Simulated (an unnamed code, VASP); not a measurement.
Al in VASP and in the unnamed code

Contents of INCAR:

```
  PREC = Accurate
  ENCUT = 600
  EDIFF = 1E-6
  ISMEAR = 0
  SIGMA = 0.2
  LREAL = False
  LASPH = True
  NELM = 100
  ALGO = Normal
  ISIF = 3
  LWAVE = False
  LCHARG = False
  GGA = PE
  IBRION = 2
  NSW = 80
  EDIFFG = -0.025
```

The input KPOINTS:

```
Automatic mesh
0
Gamma
  8 4 4
```

Contents of POSCAR:

```
Al
1.0
    0.0129737700     -2.7080995413     -0.0348491542
   -5.4384812791      0.0259475399     -0.0885166328
   -0.0885166328     -0.0696983084     -5.5174512437
Al
4
Direct
    0.0013780467     -0.0044902213      0.0011261269
    0.9868199274     -0.0089563818      0.4983329658
    1.0307101589      0.5029490890      0.0037918627
    0.9810918670      0.5104975141      0.4967490446
```

Input for the unnamed code:

```yaml
crystal:
  lattice:
    - [0.01297377, -2.7080995413, -0.0348491542]
    - [-5.4384812791, 0.0259475399, -0.0885166328]
    - [-0.0885166328, -0.0696983084, -5.5174512437]
  atoms:
    - { symbol: Al, position: [0.0013780467, -0.0044902213, 0.0011261269] }
    - { symbol: Al, position: [0.9868199274, -0.0089563818, 0.4983329658] }
    - { symbol: Al, position: [1.0307101589, 0.502949089, 0.0037918627] }
    - { symbol: Al, position: [0.981091867, 0.5104975141, 0.4967490446] }
basis:
  ecutwfc: 420
kpoints:
  mp_grid: { grid: [8, 4, 4] }
hamiltonian:
  xc: pbe
scf:
  occupations: { method: gaussian, width: 0.2 }
  lower_state_search: "off"
output:
  forces: true
  stress: true
  eigenvalues: true
relax:
  adjacent_minimum: "off"
  f_tol: 0.025
  max_steps: 60
  cell: { stress_tol: 0.25 }
```

Change from the starting cell: cell x4, atoms moved at random (sigma 0.05 Å) and cell strained at random (1.5 %), then relaxed without symmetry.

Alike in both runs: task relaxation of cell and atoms; functional PBE; k mesh 8 × 4 × 4; occupations gaussian, width 0.2 eV; no spin polarisation.

|  | VASP | unnamed code |
| --- | --- | --- |
| version | VASP 6.6.1 | unnamed code |
| potentials or method | VASP PAW PBE potentials, release 64 (Al), cutoff 600 eV | scalar-relativistic, plane waves, PAW |
| valence electrons in the cell | 12 | 12 |

```tsv
	VASP	unnamed code	unnamed code less VASP
gap on the k mesh at the Fermi level, each at its own relaxed structure (eV)	none	none	-
relaxed volume (Å³/atom)	16.50	16.73	+0.232
relaxed cell length with the largest relative difference (Å)	4.964	4.674	-0.2898
```

A gap of «none» marks a metal or a gap that the smearing closes. One of these differences is far larger than is usual between the two programs; its cause wasn't traced.

Noted on VASP's run: the volume moved by over 15 %.

How long it took:

|  | VASP | unnamed code |
| --- | --- | --- |
| wall time | not given | 131 s |
| run on | 1 core | 1 thread |
| processor | Intel Xeon 6975P-C | Arm Neoverse V1 |
| launch command | `mpirun -np 1 vasp_std > vasp.out` | `dft run input.yaml --threads 1 --pin off --max-ram 2560MiB --backend cpu --events-out ev --progress --plain --runs-dir out` |

Each run was timed once on a host shared with other jobs, which can slow it. The unnamed code's time covers its whole relaxation, of 20 steps. The unnamed code was a development build. These times show the scale of the cost.
